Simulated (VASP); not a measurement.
# LaPtSO (Pm) in VASP: single point with LDA

Aim: the single point of LaPtSO with LDA.

Everything below comes from runs of VASP 6.6.1. Logs are shortened: lines on timing, memory, paths and dates and some standing lists are left out, and cuts for length are marked.

### Step 1. The cell of the first run

The structure is monoclinic, space group Pm (No. 6). Conventional cell: a = 4.045 Å, b = 3.826 Å, c = 8.529 Å, α = 90.00°, β = 90.15°, γ = 90.00°. Pt (site symmetry m) has 4 S at 2.30 to 3.28 Å and 4 Pt at 2.70 to 3.14 Å and 1 La at 3.06 Å within 3.3 Å. Within 3.4 Å of Pt (site symmetry m) lie 4 S at 2.29 to 3.09 Å and 4 Pt at 2.70 to 3.14 Å and 2 La at 3.26 to 3.38 Å. O (site symmetry m) has 4 La at 2.32 Å and 4 O at 2.78 to 2.79 Å within 3.1 Å. O (site symmetry m) has 4 La at 2.31 to 2.34 Å and 4 O at 2.78 to 2.79 Å within 3.0 Å. S (site symmetry m) has 4 Pt at 2.30 to 3.09 Å and 2 La at 3.01 Å within 3.1 Å. Within 3.5 Å of S (site symmetry m) lie 4 Pt at 2.29 to 3.28 Å and 4 La at 3.04 to 3.18 Å and 4 O at 3.19 to 3.44 Å. La (site symmetry m) has 4 O at 2.32 to 2.34 Å and 4 S at 3.04 to 3.18 Å and 2 Pt at 3.26 to 3.38 Å within 3.4 Å. Within 3.1 Å of La (site symmetry m) lie 4 O at 2.31 to 2.32 Å and 2 S at 3.01 Å and 1 Pt at 3.06 Å.

### Step 2. Single point, LDA

The input, INCAR:

```
SYSTEM = LaPtSO
ALGO = Normal ; EDIFF = 1E-6
ENCUT = 520 ; ISIF = 2
ISMEAR = -1 ; LASPH = .True.
LCHARG = .True. ; LELF = .True.
LREAL = .False. ; LVHAR = .True.
LWAVE = .False. ; NBANDS = 43
NELM = 100 ; PREC = Accurate
SIGMA = 0.0636
```

The input, KPOINTS:

```
k-points
0
Gamma
  5 5 2
  0 0 0
```

The input, POSCAR:

```
LaPtSO
1.0
    3.8258340503     -0.0000151684     -0.0000049340
    0.0000128872      4.0453456837     -0.0046713534
    0.0000004194     -0.0132220528      8.5291754090
Pt O S La
2 2 2 2
Direct
    0.7485800303      0.3507932109      0.5534422691
    0.2485792906      0.7719493442      0.4552336635
    0.7485773709      0.2446640127     -0.0071366653
    0.2485780287      0.7436316904      0.0104787933
    0.2485787876      0.1667795550      0.6758801542
    0.7485788882      0.7208029296      0.3097058457
    0.2485807872      0.2472343234      0.1468871896
    0.7485808166      0.7446459338      0.8596647499
```

Potentials or basis: VASP PAW LDA potentials, release 64 (Pt, O, S, La).

Command:

```console
cat potpaw_LDA.64/Pt/POTCAR potpaw_LDA.64/O/POTCAR potpaw_LDA.64/S/POTCAR potpaw_LDA.64/La/POTCAR > POTCAR
mpirun -np 1 vasp_std > vasp.out
```

OUTCAR:

```text
SYSTEM = LaPtSO
   EDIFF = 1E-6
   ENCUT = 520
   ISIF = 2
   ISMEAR = -1
   LASPH = .True.
   LREAL = .False.
   NELM = 100
   PREC = Accurate

 ion  position               nearest neighbor table
   1  0.749  0.351  0.553-   5 2.30   5 2.30   6 2.56   2 2.70   2 2.70   8 3.06   2 3.14   2 3.14
                             8 3.59
   2  0.249  0.772  0.455-   6 2.29   6 2.29   5 2.47   1 2.70   1 2.70   5 3.09   1 3.14   1 3.14
                             7 3.26   7 3.38
   3  0.749  0.245  0.993-   8 2.32   7 2.32   7 2.32   8 2.32
   4  0.249  0.744  0.010-   8 2.31   8 2.31   7 2.32   7 2.34
   5  0.249  0.167  0.676-   1 2.30   1 2.30   2 2.47   8 3.01   8 3.01   2 3.09
   6  0.749  0.721  0.310-   2 2.29   2 2.29   1 2.56   7 3.04   7 3.04   7 3.18   7 3.18
   7  0.249  0.247  0.147-   3 2.32   3 2.32   4 2.32   4 2.34   6 3.04   6 3.04   6 3.18   6 3.18
                             2 3.26   2 3.38
   8  0.749  0.745  0.860-   4 2.31   4 2.31   3 2.32   3 2.32   5 3.01   5 3.01   1 3.06   1 3.59

  LATTYP: Found a simple monoclinic cell.
 ALAT       =     4.0453483808
 B/A-ratio  =     0.9457366066
 C/A-ratio  =     2.1083933581
 COS(beta)  =    -0.0027049573

  Lattice vectors:

 A1 = (   0.0000128872,   4.0453456837,  -0.0046713534)
 A2 = (  -3.8258340503,   0.0000151684,   0.0000049340)
 A3 = (   0.0000004194,  -0.0132220528,   8.5291754090)

Analysis of symmetry for initial positions (statically):
=====================================================================
 Subroutine PRICEL returns:
 Original cell was already a primitive cell.

 Routine SETGRP: Setting up the symmetry group for a
 simple monoclinic supercell.

 Subroutine GETGRP returns: Found  2 space group operations
 (whereof  1 operations were pure point group operations)
 out of a pool of  4 trial point group operations.

The static configuration has the point symmetry C_1 .
 The point group associated with its full space group is C_1h.

Analysis of symmetry for dynamics (positions and initial velocities):
=====================================================================
 Subroutine PRICEL returns:
 Original cell was already a primitive cell.

 Routine SETGRP: Setting up the symmetry group for a
 simple monoclinic supercell.

 Subroutine GETGRP returns: Found  2 space group operations
 (whereof  1 operations were pure point group operations)
 out of a pool of  4 trial point group operations.

The dynamic configuration has the point symmetry C_1 .
 The point group associated with its full space group is C_1h.

 Subroutine INISYM returns: Found  2 space group operations
 (whereof  1 operations are pure point group operations),
 and found     1 'primitive' translations

----------------------------------------------------------------------------------------

                                     Primitive cell

  volume of cell :     132.0043

  direct lattice vectors                    reciprocal lattice vectors
     3.825834050 -0.000015168 -0.000004934     0.261380914 -0.000000833 -0.000000014
     0.000012887  4.045345684 -0.004671353     0.000000981  0.247198106  0.000383210
     0.000000419 -0.013222053  8.529175409     0.000000152  0.000135388  0.117244838

  length of vectors
     3.825834050  4.045348381  8.529185658     0.261380914  0.247198403  0.117244916

  position of ions in fractional coordinates (direct lattice)
     0.748580030  0.350793211  0.553442269
     0.248579291  0.771949344  0.455233664
     0.748577371  0.244664013  0.992863335
     0.248578029  0.743631690  0.010478793
     0.248578788  0.166779555  0.675880154
     0.748578888  0.720802930  0.309705846
     0.248580787  0.247234323  0.146887190
     0.748580817  0.744645934  0.859664750

  ion indices of the primitive-cell ions
   primitive index   ion index
                 1           1
                 2           2
                 3           3
                 4           4
                 5           5
                 6           6
                 7           7
                 8           8

----------------------------------------------------------------------------------------

 KPOINTS: k-points

Automatic generation of k-mesh.
 Grid dimensions read from file:
 generate k-points for:    5    5    2

 Generating k-lattice:

  Cartesian coordinates                     Fractional coordinates (reciprocal lattice)
     0.052276183 -0.000000167 -0.000000003     0.200000000 -0.000000000  0.000000000
     0.000000196  0.049439621  0.000076642    -0.000000000  0.200000000  0.000000000
     0.000000076  0.000067694  0.058622419     0.000000000  0.000000000  0.500000000

  Length of vectors
     0.052276183  0.049439681  0.058622458

  Shift w.r.t. Gamma in fractional coordinates (k-lattice)
     0.000000000  0.000000000  0.000000000

 Subroutine IBZKPT returns following result:
 ===========================================

 Found     18 irreducible k-points:

 Following reciprocal coordinates:
            Coordinates               Weight
  0.000000  0.000000  0.000000      1.000000
  0.200000  0.000000 -0.000000      2.000000
  0.400000 -0.000000 -0.000000      2.000000
  0.000000  0.200000  0.000000      2.000000
  0.200000  0.200000 -0.000000      4.000000
  0.400000  0.200000  0.000000      4.000000
[... 10 lines left out ...]
  0.200000  0.400000  0.500000      4.000000
  0.400000  0.400000  0.500000      4.000000
   k-points           NKPTS =     18   k-points in BZ     NKDIM =     18   number of bands    NBANDS=     43
   number of dos      NEDOS =    301   number of ions     NIONS =      8
   total plane-waves  NPLWV =  53760
   dimension x,y,z NGX =    28 NGY =   30 NGZ =   64
   dimension x,y,z NGXF=    56 NGYF=   60 NGZF=  128
   ions per type =               2   2   2   2
   NGX,Y,Z   is equivalent  to a cutoff of  12.17, 12.33, 12.47 a.u.
   NGXF,Y,Z  is equivalent  to a cutoff of  24.33, 24.66, 24.95 a.u.
 SYSTEM =  LaPtSO
   PREC   = accura    normal or accurate (medium, high low for compatibility)
   ISTART =      0    job   : 0-new  1-cont  2-samecut
   ICHARG =      2    charge: 1-file 2-atom 10-const
   ISPIN  =      1    spin polarized calculation?
   LNONCOLLINEAR =      F non collinear calculations
   LSORBIT =      F    spin-orbit coupling
   LASPH  =      T    aspherical Exc in radial PAW
   ENCUT  =  520.0 eV  38.22 Ry    6.18 a.u.   7.11  7.52 15.86*2*pi/ulx,y,z
   NELM   =    100;   NELMIN=  2; NELMDL= -5     # of ELM steps
   EDIFF  = 0.1E-05   stopping-criterion for ELM
   LREAL  =      F    real-space projection
   EDIFFG = 0.1E-04   stopping-criterion for IOM
   NSW    =      0    number of steps for IOM
   IBRION =     -1    ionic relax: 0-MD 1-quasi-New 2-CG
   NFREE  =      0    steps in history (QN), initial steepest desc. (CG)
   ISIF   =      2    stress and relaxation
   ISYM   =      2    0-nonsym 1-usesym 2-fastsym
   POTIM  = 0.5000    time-step for ionic-motion
   TEBEG  =    0.0;   TEEND  =   0.0 temperature during run
   PSTRESS=    0.0 pullay stress
   NELECT =      66.0000    total number of electrons
   NUPDOWN=      -1.0000    fix difference up-down
   EMIN   =  10.00;   EMAX   =-10.00  energy-range for DOS
   EFERMI =   0.00;   METHOD = LEGACY
   ISMEAR =    -1;   SIGMA  =   0.06  broadening in eV -4-tet -1-fermi 0-gaus
   EFERMI_NEDOS =   21; number of points for ismear=-14 and -15
   IALGO  =     38    algorithm
   IMIX   =      4    mixing-type and parameters
     AMIX     =   0.40;   BMIX     =  1.00
     AMIX_MAG =   1.60;   BMIX_MAG =  1.00
  volume/ion in A,a.u.               =      16.50       111.35
  Fermi-wavevector in a.u.,A,eV,Ry     =   1.299352  2.455419 22.970926  1.688315
  Thomas-Fermi vector in A             =   2.430621
   LORBIT       =      0    0 simple, 1 ext, 2 COOP (PROOUT), +10 PAW based schemes
   GGA     = CA    functional components
   LHFCALC =     F    Hartree Fock is set to
   AEXX    =    0.0000 exact exchange contribution
   IVDW    =     0    specifies the selected vdW correction
   LEPSILON=     F    determine dielectric tensor
   LRPA    =     F    only Hartree local field effects (RPA)
 non-spin polarized calculation
  energy-cutoff  :      520.00
  volume of cell :      132.00
 maximum number of plane-waves:      3574
   NGX = 15   NGY = 15   NGZ = 31

 number of electron      65.9999997 magnetization

 Free energy of the ion-electron system (eV)
  ---------------------------------------------------
  ext. energy  EPLUGINS =         0.00000000
  ---------------------------------------------------
  free energy    TOTEN  =       -62.84445492 eV

  energy without entropy =      -62.79273465  energy(sigma->0) =      -62.81859479

 E-fermi :   8.9906     XC(G=0): -11.6926

 val. band max:        8.9811629969   @ k =   0.2000   0.2000   0.5000
 cond. band min:       9.0030379376   @ k =   0.2000   0.2000  -0.0000
 fundamental gap:      0.0218749408
 Fermi energy:         8.9906380708

 k-point     1 :       0.0000    0.0000    0.0000
  band No.  band energies     occupation
      1     -22.2954      2.00000
      2     -21.9946      2.00000
      3      -9.9265      2.00000
      4      -8.4302      2.00000
      5      -6.4562      2.00000
      6      -6.2002      2.00000
[... 35 lines left out ...]
     42      12.5948      0.00000
     43      12.7284      0.00000

 k-point     2 :       0.2000    0.0000   -0.0000
  band No.  band energies     occupation
      1     -22.2357      2.00000
      2     -21.9895      2.00000
      3      -9.9712      2.00000
      4      -8.9910      2.00000
      5      -6.4254      2.00000
      6      -6.4095      2.00000
[... 35 lines left out ...]
     42      12.5979      0.00000
     43      12.6381      0.00000

 k-point     3 :       0.4000   -0.0000   -0.0000
  band No.  band energies     occupation
      1     -22.1080      2.00000
      2     -22.0104      2.00000
      3     -10.0353      2.00000
      4      -9.7539      2.00000
      5      -6.3780      2.00000
      6      -6.1225      2.00000
[... 35 lines left out ...]
     42      12.6418      0.00000
     43      12.6906      0.00000

 k-point     4 :       0.0000    0.2000    0.0000
  band No.  band energies     occupation
      1     -22.2467      2.00000
      2     -22.0012      2.00000
      3      -9.9961      2.00000
      4      -9.0827      2.00000
      5      -6.4861      2.00000
      6      -6.1751      2.00000
[... 587 lines left out ...]
     42      12.6601      0.00000
     43      12.7128      0.00000

 k-point    17 :       0.2000    0.4000    0.5000
  band No.  band energies     occupation
      1     -22.0966      2.00000
      2     -22.0170      2.00000
      3     -10.1712      2.00000
      4      -9.9711      2.00000
      5      -6.5730      2.00000
      6      -6.3010      2.00000
[... 35 lines left out ...]
     42      12.6592      0.00000
     43      12.7169      0.00000

 k-point    18 :       0.4000    0.4000    0.5000
  band No.  band energies     occupation
      1     -22.0212      2.00000
      2     -21.9844      2.00000
      3     -10.3303      2.00000
      4     -10.2484      2.00000
      5      -6.5897      2.00000
      6      -6.3014      2.00000
[... 35 lines left out ...]
     42      12.6568      0.00000
     43      12.7625      0.00000

------------------------ aborting loop because EDIFF is reached ----------------------------------------

  FORCE on cell =-STRESS in cart. coord.  units (eV):
  Direction    XX          YY          ZZ          XY          YZ          ZX
  --------------------------------------------------------------------------------------
  -------------------------------------------------------------------------------------
  Total        4.3114465      4.1490196      4.1575032     -0.0000039     -0.0158750     -0.0000054
  in kB       52.3293750     50.3579494     50.4609166     -0.0000471     -0.1926801     -0.0000654
  external PRESSURE =      51.0494137 kB  Pullay stress =       0.0000000 kB

 VOLUME and BASIS-vectors are now :
 -----------------------------------------------------------------------------
  energy-cutoff  :      520.00
  volume of cell :      132.00
      direct lattice vectors                 reciprocal lattice vectors
     3.825834050 -0.000015168 -0.000004934     0.261380914 -0.000000833 -0.000000014
     0.000012887  4.045345684 -0.004671353     0.000000981  0.247198106  0.000383210
     0.000000419 -0.013222053  8.529175409     0.000000152  0.000135388  0.117244838

 POSITION                                       TOTAL-FORCE (eV/Angst)
 -----------------------------------------------------------------------------------
      2.86395      1.41175      4.71876        -0.000000     -0.014930     -0.016688
      0.95103      3.11678      3.87916         0.000000      0.022802      0.018460
      2.86394      0.97661      8.46716        -0.000000     -0.001415     -0.000018
      0.95103      3.00810      0.08590        -0.000000     -0.001090      0.004971
      0.95102      0.66574      5.76392        -0.000000     -0.004980      0.033362
      2.86395      2.91179      2.63816        -0.000000     -0.002747     -0.037188
      0.95103      0.99820      1.25167         0.000000      0.000673      0.019608
      2.86396      3.00097      7.32875         0.000000      0.001686     -0.022508
 -----------------------------------------------------------------------------------
    total drift:                                0.001689     -0.000342      0.000090

  FREE ENERGIE OF THE ION-ELECTRON SYSTEM (eV)
  ---------------------------------------------------
  free  energy   TOTEN  =       -62.8444549223 eV

  energy  without entropy=      -62.7927346548  energy(sigma->0) =      -62.81859479
```

Run time: 81 s. Hardware: 1 thread of AMD EPYC 9R45 (Zen 5), shared host; peak memory 0.23 GiB.

What came out:

| Property | Result |
| --- | --- |
| Free energy | -62.8445 eV |
| Pressure | 5.1 GPa |
| Largest force | 0.037 eV/Å |
| Band gap on the k mesh | zero (bands 33 and 34 overlap by 0.42 eV) |

Forces on the atoms (eV/Å):
```
Pt   0.000 -0.015 -0.017
Pt   0.000  0.023  0.018
O    0.000 -0.001  0.000
O    0.000 -0.001  0.005
S    0.000 -0.005  0.033
S    0.000 -0.003 -0.037
La   0.000  0.001  0.020
La   0.000  0.002 -0.023
```

Stress tensor (GPa, compression positive):
```
 5.23  0.00  0.00
 0.00  5.04 -0.02
 0.00 -0.02  5.05
```

Caveat: the k points lie up to 0.37 Å⁻¹ apart; spin-orbit coupling is left out, which moves the levels of the heavy elements.
